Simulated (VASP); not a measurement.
# Zr3W4Se (P4/mmm) in VASP: notebook

Zr3W4Se is run at these levels: PBE; tasks: single point.

Everything below comes from runs of VASP 6.6.1. Logs are shortened: lines on timing, memory, paths and dates and some standing lists are left out, and cuts for length are marked.

## (1) The cell of the first run

The structure is tetragonal, space group P4/mmm (No. 123). The conventional cell has a = 3.247 Å, b = 3.247 Å, c = 14.088 Å, α = 90.00°, β = 90.00°, γ = 90.00°. Zr (site symmetry 4/mmm) has 10 W at 2.93 to 3.24 Å and 4 Zr at 3.25 Å within 3.9 Å. Zr (site symmetry 4mm) has 5 W at 2.98 to 3.32 Å and 4 Se at 2.99 Å and 5 Zr at 3.25 to 3.82 Å within 3.9 Å. W (site symmetry 4mm) has 8 W at 2.71 to 3.25 Å and 5 Zr at 2.98 to 3.24 Å within 3.6 Å. W (site symmetry 4mm) has 9 W at 2.71 to 3.62 Å and 5 Zr at 2.93 to 3.32 Å within 3.7 Å. Se (site symmetry 4/mmm) has 8 Zr at 2.99 Å and 4 Se at 3.25 Å and 2 W at 3.80 Å within 3.9 Å.

## (2) Single point, PBE

INCAR reads:

```
PREC = Accurate
ENCUT = 520
EDIFF = 1E-6
ISMEAR = 0
SIGMA = 0.1
LREAL = False
LASPH = True
NELM = 100
ALGO = Normal
ISIF = 2
LWAVE = False
LCHARG = False
GGA = PE
NBANDS = 59
```

KPOINTS reads:

```
Automatic mesh
0
Gamma
  10 10 4
```

POSCAR reads:

```
Zr3W4Se
1.0
    3.2473024364      0.0000000000      0.0000000000
    0.0000000000      3.2473024364      0.0000000000
    0.0000000000      0.0000000000     14.0884871005
Zr W Se
3 4 1
Direct
    0.0000000000      0.0000000000      0.5000000000
    0.5000000000      0.5000000000      0.8645298669
    0.5000000000      0.5000000000      0.1354701331
    0.0000000000      0.0000000000      0.2697394301
    0.5000000000      0.5000000000      0.3713693428
    0.5000000000      0.5000000000      0.6286306572
    0.0000000000      0.0000000000      0.7302605699
    0.0000000000      0.0000000000      0.0000000000
```

Potentials or basis: VASP PAW PBE potentials, release 64 (Zr_sv, W_sv, Se).

Launch:

```bash
$ cat potpaw_PBE.64/Zr_sv/POTCAR potpaw_PBE.64/W_sv/POTCAR potpaw_PBE.64/Se/POTCAR > POTCAR
$ mpirun -np 1 vasp_std > vasp.out
```

OUTCAR:

```text
PREC = Accurate
   ENCUT = 520
   EDIFF = 1E-6
   ISMEAR = 0
   LREAL = False
   LASPH = True
   NELM = 100
   ISIF = 2
   GGA = PE

 ion  position               nearest neighbor table
   1  0.000  0.000  0.500-   5 2.93   6 2.93   5 2.93   6 2.93   5 2.93   6 2.93   5 2.93   6 2.93
                             4 3.24   7 3.24
   2  0.500  0.500  0.865-   7 2.98   7 2.98   7 2.98   7 2.98   8 2.99   8 2.99   8 2.99   8 2.99
                             6 3.32   3 3.82
   3  0.500  0.500  0.135-   4 2.98   4 2.98   4 2.98   4 2.98   8 2.99   8 2.99   8 2.99   8 2.99
                             5 3.32   2 3.82
   4  0.000  0.000  0.270-   5 2.71   5 2.71   5 2.71   5 2.71   3 2.98   3 2.98   3 2.98   3 2.98
                             1 3.24
   5  0.500  0.500  0.371-   4 2.71   4 2.71   4 2.71   4 2.71   1 2.93   1 2.93   1 2.93   1 2.93
                             3 3.32
   6  0.500  0.500  0.629-   7 2.71   7 2.71   7 2.71   7 2.71   1 2.93   1 2.93   1 2.93   1 2.93
                             2 3.32
   7  0.000  0.000  0.730-   6 2.71   6 2.71   6 2.71   6 2.71   2 2.98   2 2.98   2 2.98   2 2.98
                             1 3.24
   8  0.000  0.000  0.000-   2 2.99   3 2.99   2 2.99   3 2.99   2 2.99   3 2.99   2 2.99   3 2.99

  LATTYP: Found a simple tetragonal cell.
 ALAT       =     3.2473024364
 C/A-ratio  =     4.3385201645

  Lattice vectors:

 A1 = (   3.2473024364,   0.0000000000,   0.0000000000)
 A2 = (   0.0000000000,   3.2473024364,   0.0000000000)
 A3 = (   0.0000000000,   0.0000000000,  14.0884871005)

Analysis of symmetry for initial positions (statically):
=====================================================================
 Subroutine PRICEL returns:
 Original cell was already a primitive cell.

 Routine SETGRP: Setting up the symmetry group for a
 simple tetragonal supercell.

 Subroutine GETGRP returns: Found 16 space group operations
 (whereof 16 operations were pure point group operations)
 out of a pool of 16 trial point group operations.

The static configuration has the point symmetry D_4h.

Analysis of symmetry for dynamics (positions and initial velocities):
=====================================================================
 Subroutine PRICEL returns:
 Original cell was already a primitive cell.

 Routine SETGRP: Setting up the symmetry group for a
 simple tetragonal supercell.

 Subroutine GETGRP returns: Found 16 space group operations
 (whereof 16 operations were pure point group operations)
 out of a pool of 16 trial point group operations.

The dynamic configuration has the point symmetry D_4h.

 Subroutine INISYM returns: Found 16 space group operations
 (whereof 16 operations are pure point group operations),
 and found     1 'primitive' translations

----------------------------------------------------------------------------------------

                                     Primitive cell

  volume of cell :     148.5627

  direct lattice vectors                    reciprocal lattice vectors
     3.247302436  0.000000000  0.000000000     0.307947910  0.000000000  0.000000000
     0.000000000  3.247302436  0.000000000     0.000000000  0.307947910  0.000000000
     0.000000000  0.000000000 14.088487101     0.000000000  0.000000000  0.070979942

  length of vectors
     3.247302436  3.247302436 14.088487101     0.307947910  0.307947910  0.070979942

  position of ions in fractional coordinates (direct lattice)
     0.000000000  0.000000000  0.500000000
     0.500000000  0.500000000  0.864529867
     0.500000000  0.500000000  0.135470133
     0.000000000  0.000000000  0.269739430
     0.500000000  0.500000000  0.371369343
     0.500000000  0.500000000  0.628630657
     0.000000000  0.000000000  0.730260570
     0.000000000  0.000000000  0.000000000

  ion indices of the primitive-cell ions
   primitive index   ion index
                 1           1
                 2           2
                 3           3
                 4           4
                 5           5
                 6           6
                 7           7
                 8           8

----------------------------------------------------------------------------------------

 KPOINTS: Automatic mesh

Automatic generation of k-mesh.
 Grid dimensions read from file:
 generate k-points for:   10   10    4

 Generating k-lattice:

  Cartesian coordinates                     Fractional coordinates (reciprocal lattice)
     0.030794791  0.000000000  0.000000000     0.100000000  0.000000000  0.000000000
     0.000000000  0.030794791  0.000000000     0.000000000  0.100000000  0.000000000
     0.000000000  0.000000000  0.017744986     0.000000000  0.000000000  0.250000000

  Length of vectors
     0.030794791  0.030794791  0.017744986

  Shift w.r.t. Gamma in fractional coordinates (k-lattice)
     0.000000000  0.000000000  0.000000000

 Subroutine IBZKPT returns following result:
 ===========================================

 Found     63 irreducible k-points:

 Following reciprocal coordinates:
            Coordinates               Weight
  0.000000  0.000000  0.000000      1.000000
  0.100000  0.000000  0.000000      4.000000
  0.200000  0.000000  0.000000      4.000000
  0.300000  0.000000  0.000000      4.000000
  0.400000  0.000000  0.000000      4.000000
  0.500000  0.000000  0.000000      2.000000
[... 16 lines left out ...]
  0.100000  0.000000  0.250000      8.000000
  0.200000  0.000000  0.250000      8.000000
 [... further k-points ...]
   k-points           NKPTS =     63   k-points in BZ     NKDIM =     63   number of bands    NBANDS=     59
   number of dos      NEDOS =    301   number of ions     NIONS =      8
   total plane-waves  NPLWV =  62208
   dimension x,y,z NGX =    24 NGY =   24 NGZ =  108
   dimension x,y,z NGXF=    48 NGYF=   48 NGZF=  216
   ions per type =               3   4   1
   NGX,Y,Z   is equivalent  to a cutoff of  12.29, 12.29, 12.74 a.u.
   NGXF,Y,Z  is equivalent  to a cutoff of  24.57, 24.57, 25.49 a.u.
 SYSTEM =  unknown system
   PREC   = accura    normal or accurate (medium, high low for compatibility)
   ISTART =      0    job   : 0-new  1-cont  2-samecut
   ICHARG =      2    charge: 1-file 2-atom 10-const
   ISPIN  =      1    spin polarized calculation?
   LNONCOLLINEAR =      F non collinear calculations
   LSORBIT =      F    spin-orbit coupling
   LASPH  =      T    aspherical Exc in radial PAW
   ENCUT  =  520.0 eV  38.22 Ry    6.18 a.u.   6.04  6.04 26.20*2*pi/ulx,y,z
   NELM   =    100;   NELMIN=  2; NELMDL= -5     # of ELM steps
   EDIFF  = 0.1E-05   stopping-criterion for ELM
   LREAL  =      F    real-space projection
   EDIFFG = 0.1E-04   stopping-criterion for IOM
   NSW    =      0    number of steps for IOM
   IBRION =     -1    ionic relax: 0-MD 1-quasi-New 2-CG
   NFREE  =      0    steps in history (QN), initial steepest desc. (CG)
   ISIF   =      2    stress and relaxation
   ISYM   =      2    0-nonsym 1-usesym 2-fastsym
   POTIM  = 0.5000    time-step for ionic-motion
   TEBEG  =    0.0;   TEEND  =   0.0 temperature during run
   PSTRESS=    0.0 pullay stress
   NELECT =      98.0000    total number of electrons
   NUPDOWN=      -1.0000    fix difference up-down
   EMIN   =  10.00;   EMAX   =-10.00  energy-range for DOS
   EFERMI =   0.00;   METHOD = LEGACY
   ISMEAR =     0;   SIGMA  =   0.10  broadening in eV -4-tet -1-fermi 0-gaus
   EFERMI_NEDOS =   21; number of points for ismear=-14 and -15
   IALGO  =     38    algorithm
   IMIX   =      4    mixing-type and parameters
     AMIX     =   0.40;   BMIX     =  1.00
     AMIX_MAG =   1.60;   BMIX_MAG =  1.00
  volume/ion in A,a.u.               =      18.57       125.32
  Fermi-wavevector in a.u.,A,eV,Ry     =   1.425105  2.693058 27.632408  2.030925
  Thomas-Fermi vector in A             =   2.545525
   LORBIT       =      0    0 simple, 1 ext, 2 COOP (PROOUT), +10 PAW based schemes
   GGA     = PE    functional components
   LHFCALC =     F    Hartree Fock is set to
   AEXX    =    0.0000 exact exchange contribution
   IVDW    =     0    specifies the selected vdW correction
   LEPSILON=     F    determine dielectric tensor
   LRPA    =     F    only Hartree local field effects (RPA)
 non-spin polarized calculation
 Gauss-broadening in eV      SIGMA  =   0.10
  energy-cutoff  :      520.00
  volume of cell :      148.56
 maximum number of plane-waves:      4040
   NGX = 13   NGY = 13   NGZ = 53

 number of electron      98.0000000 magnetization

 Free energy of the ion-electron system (eV)
  ---------------------------------------------------
  ext. energy  EPLUGINS =         0.00000000
  ---------------------------------------------------
  free energy    TOTEN  =       -82.23247692 eV

  energy without entropy =      -82.20820146  energy(sigma->0) =      -82.22033919

 E-fermi :   9.8697     XC(G=0): -12.2643

 val. band max:        9.8560725894   @ k =   0.4000   0.4000   0.5000
 cond. band min:       9.8799697175   @ k =   0.4000   0.2000   0.5000
 fundamental gap:      0.0238971281
 Fermi energy:         9.8696827645

 k-point     1 :       0.0000    0.0000    0.0000
  band No.  band energies     occupation
      1     -63.7564      2.00000
      2     -63.7563      2.00000
      3     -63.5241      2.00000
      4     -63.5235      2.00000
      5     -39.1583      2.00000
      6     -39.1552      2.00000
[... 51 lines left out ...]
     58      12.3419      0.00000
     59      12.3732      0.00000

 k-point     2 :       0.1000    0.0000    0.0000
  band No.  band energies     occupation
      1     -63.7539      2.00000
      2     -63.7538      2.00000
      3     -63.5254      2.00000
      4     -63.5249      2.00000
      5     -39.1543      2.00000
      6     -39.1513      2.00000
[... 51 lines left out ...]
     58      12.0587      0.00000
     59      12.3234      0.00000

 k-point     3 :       0.2000    0.0000    0.0000
  band No.  band energies     occupation
      1     -63.7472      2.00000
      2     -63.7472      2.00000
      3     -63.5291      2.00000
      4     -63.5286      2.00000
      5     -39.1440      2.00000
      6     -39.1410      2.00000
[... 1238 lines left out ...]
      5     -39.1543      2.00000
      6     -39.1513      2.00000
[... 51 lines left out ...]
     58      12.0713      0.00000
     59      12.3382      0.00000

 k-point    24 :       0.2000    0.0000    0.2500
  band No.  band energies     occupation
      1     -63.7472      2.00000
      2     -63.7472      2.00000
      3     -63.5291      2.00000
      4     -63.5286      2.00000
      5     -39.1440      2.00000
      6     -39.1410      2.00000
[... 51 lines left out ...]
     58      12.0821      0.00000
     59      12.1874      0.00000

 [... further k-points ...]
[... 5 lines left out ...]
  --------------------------------------------------------------------------------------
  -------------------------------------------------------------------------------------
  Total        0.1819565      0.1819565      0.2027209      0.0000000      0.0000000      0.0000000
  in kB        1.9623128      1.9623128      2.1862469      0.0000000      0.0000000      0.0000000
  external PRESSURE =       2.0369575 kB  Pullay stress =       0.0000000 kB

 VOLUME and BASIS-vectors are now :
 -----------------------------------------------------------------------------
  energy-cutoff  :      520.00
  volume of cell :      148.56
      direct lattice vectors                 reciprocal lattice vectors
     3.247302436  0.000000000  0.000000000     0.307947910  0.000000000  0.000000000
     0.000000000  3.247302436  0.000000000     0.000000000  0.307947910  0.000000000
     0.000000000  0.000000000 14.088487101     0.000000000  0.000000000  0.070979942

 POSITION                                       TOTAL-FORCE (eV/Angst)
 -----------------------------------------------------------------------------------
      0.00000      0.00000      7.04424         0.000000      0.000000     -0.000000
      1.62365      1.62365     12.17992        -0.000000     -0.000000     -0.000277
      1.62365      1.62365      1.90857        -0.000000     -0.000000      0.000277
      0.00000      0.00000      3.80022         0.000000      0.000000     -0.032001
      1.62365      1.62365      5.23203        -0.000000     -0.000000      0.023311
      1.62365      1.62365      8.85645         0.000000      0.000000     -0.023311
      0.00000      0.00000     10.28827         0.000000      0.000000      0.032001
      0.00000      0.00000      0.00000         0.000000      0.000000     -0.000000
 -----------------------------------------------------------------------------------
    total drift:                                0.000000     -0.000000      0.000000

  FREE ENERGIE OF THE ION-ELECTRON SYSTEM (eV)
  ---------------------------------------------------
  free  energy   TOTEN  =       -82.2324769215 eV

  energy  without entropy=      -82.2082014641  energy(sigma->0) =      -82.22033919
```

Wall time 7.4 min (1 thread of Intel Xeon 6975P-C (Granite Rapids), shared host); peak memory 0.55 GiB.

Results:

| Item | Value |
| --- | --- |
| Free energy | -82.2325 eV |
| Pressure | 0.2 GPa |
| Largest force | 0.032 eV/Å |
| Band gap on the k mesh | zero (bands 49 and 50 overlap by 1.11 eV) |

Forces in eV/Å, atoms in the order of the input:
```
Zr   0.000  0.000  0.000
Zr   0.000  0.000  0.000
Zr   0.000  0.000  0.000
W    0.000  0.000 -0.032
W    0.000  0.000  0.023
W    0.000  0.000 -0.023
W    0.000  0.000  0.032
Se   0.000  0.000  0.000
```

Caveat: spin-orbit coupling is left out, which moves the levels of the heavy elements.

(Part 1 of 2 ends here.)

The gap in the log of VASP goes by the Fermi energy; the results here count the filled bands.